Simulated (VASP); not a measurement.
# Nb (Im-3m) in VASP: relaxation of cell and atoms with PBE

Aim: the relaxation of cell and atoms of Nb with PBE.

Everything below comes from runs of VASP 6.6.1. Logs are shortened: lines on timing, memory, paths and dates and some standing lists are left out, and cuts for length are marked.

## Step 1: The cell of the first run

The structure is cubic, space group Im-3m (No. 229). The conventional cell has a = 3.324 Å, b = 3.324 Å, c = 3.324 Å, α = 90.00°, β = 90.00°, γ = 90.00°. Within 3.8 Å of Nb (site symmetry m-3m) lie 14 Nb at 2.88 to 3.32 Å.

## Step 2: Relaxation of cell and atoms, PBE

The input, INCAR:

```
SYSTEM = Nb
PREC = Accurate ; ENCUT = 500
EDIFF = 1E-7 ; ISMEAR = 0
SIGMA = 0.1 ; LREAL = .FALSE.
LASPH = .TRUE. ; NELM = 120
ALGO = Normal ; ISIF = 3
LWAVE = .FALSE. ; LCHARG = .FALSE.
GGA = PE ; IBRION = 2
NSW = 50 ; EDIFFG = -0.003
GGA_COMPAT = .FALSE. ; NELMIN = 4
```

The input, KPOINTS:

```
regular mesh
0
G
  18 18 18
  0 0 0
```

The input, POSCAR:

```
Nb
1.0
   -1.6621802568      1.6621802568      1.6621802568
    1.6621802568     -1.6621802568      1.6621802568
    1.6621802568      1.6621802568     -1.6621802568
Nb
1
Direct
    0.0000000000      0.0000000000      0.0000000000
```

Potentials or basis: VASP PAW PBE potentials, release 64 (Nb_sv).

Run with:

```bash
$ cat potpaw_PBE.64/Nb_sv/POTCAR > POTCAR
$ mpirun -np 1 vasp_std > vasp.out
```

OUTCAR:

```text
SYSTEM = Nb
   PREC = Accurate
   ENCUT = 500
   EDIFF = 1E-7
   ISMEAR = 0
   LREAL = .FALSE.
   LASPH = .TRUE.
   NELM = 120
   ISIF = 3
   GGA = PE
   IBRION = 2
   NSW = 50
   EDIFFG = -0.003
   NELMIN = 4

 ion  position               nearest neighbor table
   1  0.000  0.000  0.000-

  LATTYP: Found a body centered cubic cell.
 ALAT       =     3.3243605136

  Lattice vectors:

 A1 = (  -1.6621802568,   1.6621802568,   1.6621802568)
 A2 = (   1.6621802568,  -1.6621802568,   1.6621802568)
 A3 = (   1.6621802568,   1.6621802568,  -1.6621802568)

Analysis of symmetry for initial positions (statically):
=====================================================================
 Subroutine PRICEL returns:
 Original cell was already a primitive cell.

 Routine SETGRP: Setting up the symmetry group for a
 body centered cubic supercell.

 Subroutine GETGRP returns: Found 48 space group operations
 (whereof 48 operations were pure point group operations)
 out of a pool of 48 trial point group operations.

The static configuration has the point symmetry O_h .

Analysis of symmetry for dynamics (positions and initial velocities):
=====================================================================
 Subroutine PRICEL returns:
 Original cell was already a primitive cell.

 Routine SETGRP: Setting up the symmetry group for a
 body centered cubic supercell.

 Subroutine GETGRP returns: Found 48 space group operations
 (whereof 48 operations were pure point group operations)
 out of a pool of 48 trial point group operations.

The dynamic configuration has the point symmetry O_h .

 Subroutine INISYM returns: Found 48 space group operations
 (whereof 48 operations are pure point group operations),
 and found     1 'primitive' translations

----------------------------------------------------------------------------------------

                                     Primitive cell

  volume of cell :      18.3694

  direct lattice vectors                    reciprocal lattice vectors
    -1.662180257  1.662180257  1.662180257     0.000000000  0.300809733  0.300809733
     1.662180257 -1.662180257  1.662180257     0.300809733  0.000000000  0.300809733
     1.662180257  1.662180257 -1.662180257     0.300809733  0.300809733  0.000000000

  length of vectors
     2.878980656  2.878980656  2.878980656     0.425409205  0.425409205  0.425409205

  position of ions in fractional coordinates (direct lattice)
     0.000000000  0.000000000  0.000000000

  ion indices of the primitive-cell ions
   primitive index   ion index
                 1           1

----------------------------------------------------------------------------------------

 KPOINTS: regular mesh

Automatic generation of k-mesh.
 Grid dimensions read from file:
 generate k-points for:   18   18   18

 Generating k-lattice:

  Cartesian coordinates                     Fractional coordinates (reciprocal lattice)
     0.000000000  0.016711652  0.016711652     0.055555556  0.000000000  0.000000000
     0.016711652  0.000000000  0.016711652     0.000000000  0.055555556  0.000000000
     0.016711652  0.016711652  0.000000000     0.000000000  0.000000000  0.055555556

  Length of vectors
     0.023633845  0.023633845  0.023633845

  Shift w.r.t. Gamma in fractional coordinates (k-lattice)
     0.000000000  0.000000000  0.000000000

 Subroutine IBZKPT returns following result:
 ===========================================

 Found    195 irreducible k-points:

 Following reciprocal coordinates:
            Coordinates               Weight
  0.000000  0.000000  0.000000      1.000000
  0.055556  0.000000  0.000000     12.000000
  0.111111  0.000000  0.000000     12.000000
  0.166667  0.000000  0.000000     12.000000
  0.222222  0.000000  0.000000     12.000000
  0.277778  0.000000  0.000000     12.000000
[... 16 lines left out ...]
  0.333333  0.111111  0.000000     48.000000
  0.388889  0.111111  0.000000     48.000000
 [... further k-points ...]
   k-points           NKPTS =    195   k-points in BZ     NKDIM =    195   number of bands    NBANDS=     10
   number of dos      NEDOS =    301   number of ions     NIONS =      1
   total plane-waves  NPLWV =  13824
   dimension x,y,z NGX =    24 NGY =   24 NGZ =   24
   dimension x,y,z NGXF=    48 NGYF=   48 NGZF=   48
   ions per type =               1
   NGX,Y,Z   is equivalent  to a cutoff of  13.86, 13.86, 13.86 a.u.
   NGXF,Y,Z  is equivalent  to a cutoff of  27.72, 27.72, 27.72 a.u.
 SYSTEM =  Nb
   PREC   = accura    normal or accurate (medium, high low for compatibility)
   ISTART =      0    job   : 0-new  1-cont  2-samecut
   ICHARG =      2    charge: 1-file 2-atom 10-const
   ISPIN  =      1    spin polarized calculation?
   LNONCOLLINEAR =      F non collinear calculations
   LSORBIT =      F    spin-orbit coupling
   LASPH  =      T    aspherical Exc in radial PAW
   ENCUT  =  500.0 eV  36.75 Ry    6.06 a.u.   5.25  5.25  5.25*2*pi/ulx,y,z
   NELM   =    120;   NELMIN=  4; NELMDL= -5     # of ELM steps
   EDIFF  = 0.1E-06   stopping-criterion for ELM
   LREAL  =      F    real-space projection
   EDIFFG = -.3E-02   stopping-criterion for IOM
   NSW    =     50    number of steps for IOM
   IBRION =      2    ionic relax: 0-MD 1-quasi-New 2-CG
   NFREE  =      1    steps in history (QN), initial steepest desc. (CG)
   ISIF   =      3    stress and relaxation
   ISYM   =      2    0-nonsym 1-usesym 2-fastsym
   POTIM  = 0.5000    time-step for ionic-motion
   TEBEG  =    0.0;   TEEND  =   0.0 temperature during run
   PSTRESS=    0.0 pullay stress
   NELECT =      13.0000    total number of electrons
   NUPDOWN=      -1.0000    fix difference up-down
   EMIN   =  10.00;   EMAX   =-10.00  energy-range for DOS
   EFERMI =   0.00;   METHOD = LEGACY
   ISMEAR =     0;   SIGMA  =   0.10  broadening in eV -4-tet -1-fermi 0-gaus
   EFERMI_NEDOS =   21; number of points for ismear=-14 and -15
   IALGO  =     38    algorithm
   IMIX   =      4    mixing-type and parameters
     AMIX     =   0.40;   BMIX     =  1.00
     AMIX_MAG =   1.60;   BMIX_MAG =  1.00
  volume/ion in A,a.u.               =      18.37       123.96
  Fermi-wavevector in a.u.,A,eV,Ry     =   1.458897  2.756915 28.958356  2.128379
  Thomas-Fermi vector in A             =   2.575527
   LORBIT       =      0    0 simple, 1 ext, 2 COOP (PROOUT), +10 PAW based schemes
   GGA     = PE    functional components
   LHFCALC =     F    Hartree Fock is set to
   AEXX    =    0.0000 exact exchange contribution
   IVDW    =     0    specifies the selected vdW correction
   LEPSILON=     F    determine dielectric tensor
   LRPA    =     F    only Hartree local field effects (RPA)
 conjugate gradient relaxation of ions
 non-spin polarized calculation
 Gauss-broadening in eV      SIGMA  =   0.10
  energy-cutoff  :      500.00
  volume of cell :       18.37
 maximum number of plane-waves:       478
 NGX is ok and might be reduce to    24

--------------------------------------- Ionic step        1  -------------------------------------------

 number of electron      12.9999999 magnetization

 Free energy of the ion-electron system (eV)
  ---------------------------------------------------
  ext. energy  EPLUGINS =         0.00000000
  ---------------------------------------------------
  free energy    TOTEN  =       -10.21810212 eV

  energy without entropy =      -10.20960182  energy(sigma->0) =      -10.21385197

------------------------ aborting loop because EDIFF is reached ----------------------------------------

  FORCE on cell =-STRESS in cart. coord.  units (eV):
  Direction    XX          YY          ZZ          XY          YZ          ZX
  --------------------------------------------------------------------------------------
  -------------------------------------------------------------------------------------
  Total       -0.2672678     -0.2672678     -0.2672678      0.0000000     -0.0000000      0.0000000
  in kB      -23.3111025    -23.3111025    -23.3111025      0.0000000     -0.0000000      0.0000000
  external PRESSURE =     -23.3111025 kB  Pullay stress =       0.0000000 kB
[... 55 lines left out ...]
  energy  without entropy=      -10.2059350213  energy(sigma->0) =      -10.20994815

--------------------------------------- Ionic step        3  -------------------------------------------

 number of electron      13.0000000 magnetization

 Free energy of the ion-electron system (eV)
  ---------------------------------------------------
  ext. energy  EPLUGINS =         0.00000000
  ---------------------------------------------------
  free energy    TOTEN  =       -10.21998624 eV

  energy without entropy =      -10.21161688  energy(sigma->0) =      -10.21580156

 E-fermi :  11.0802     XC(G=0): -12.4712

 val. band max:       11.0759323343   @ k =   0.3333   0.2222   0.0000
 cond. band min:      11.0877637430   @ k =   0.2778   0.0556  -0.0000
 fundamental gap:      0.0118314087
 Fermi energy:        11.0802350018

 k-point     1 :       0.0000    0.0000    0.0000
  band No.  band energies     occupation
      1     -43.2793      2.00000
      2     -18.5883      2.00000
      3     -18.5883      2.00000
      4     -18.5883      2.00000
      5       5.1643      2.00000
      6      11.4660      0.00000
      7      11.4660      0.00000
      8      11.4660      0.00000
      9      14.3568      0.00000
     10      14.3568      0.00000
[... 287 lines left out ...]
 k-point    24 :       0.3889    0.1111    0.0000
  band No.  band energies     occupation
      1     -43.0395      2.00000
      2     -19.8376      2.00000
      3     -19.0469      2.00000
      4     -18.6580      2.00000
      5       7.7835      2.00000
      6       9.5894      2.00000
      7      12.1932      0.00000
      8      14.2415      0.00000
      9      15.3128      0.00000
     10      17.7809      0.00000

 [... further k-points ...]
[... 5 lines left out ...]
  --------------------------------------------------------------------------------------
  -------------------------------------------------------------------------------------
  Total       -0.0020405     -0.0020405     -0.0020405      0.0000000      0.0000000      0.0000000
  in kB       -0.1804737     -0.1804737     -0.1804737      0.0000000      0.0000000      0.0000000
  external PRESSURE =      -0.1804737 kB  Pullay stress =       0.0000000 kB
[... 16 lines left out ...]
  FREE ENERGIE OF THE ION-ELECTRON SYSTEM (eV)
  ---------------------------------------------------
  free  energy   TOTEN  =       -10.2199862396 eV

  energy  without entropy=      -10.2116168839  energy(sigma->0) =      -10.21580156

 reached required accuracy - stopping structural energy minimisation
```

It took 79 s on 1 thread of Intel Xeon (Emerald Rapids), shared host; peak memory 0.17 GiB.

Results:

| Item | Value |
| --- | --- |
| Free energy | -10.2200 eV |
| Relaxed volume | 18.11 Å³/atom |
| Relaxed cell | a = 2.866 Å, b = 2.866 Å, c = 2.866 Å, α = 109.47°, β = 109.47°, γ = 109.47° |
| Space group after relaxing (to 0.1 Å) | Im-3m (No. 229) |
| Energy gained by relaxing | 1.9 meV/atom |
| Ionic steps | 3 |
| Pressure after relaxing | 0.0 GPa |
| Band gap on the k mesh | zero (an odd number of electrons rules out a gap without spin polarisation) |

The path:
| step | energy change (eV) | largest force (eV/Å) | pressure (GPa) | volume (Å³) |
| --- | --- | --- | --- | --- |
| 1 | 0.0000 | 0.0000 | -2.33 | 18.37 |
| 2 | 0.0041 | 0.0000 | 4.43 | 17.67 |
| 3 | -0.0019 | 0.0000 | -0.02 | 18.11 |

Final structure:
```
CELL_PARAMETERS angstrom
-1.65446 1.65446 1.65446
1.65446 -1.65446 1.65446
1.65446 1.65446 -1.65446
ATOMIC_POSITIONS crystal
Nb 0.00000 0.00000 0.00000
```

Levels at points of the mesh, in eV from the Fermi level:
```
           k point  band 3  band 4  band 5  band 6  band 7  band 8  band 9  band 10
(0.00, 0.00, 0.00)  -29.67  -29.67   -5.92    0.39    0.39    0.39    3.28     3.28
(0.50, 0.00, 0.00)  -30.09  -29.68   -3.68   -1.62    2.27    3.30    3.98     6.34
(0.50, 0.50, 0.50)  -30.58  -30.58   -3.67   -3.67    5.58    5.58    5.58     9.05
```
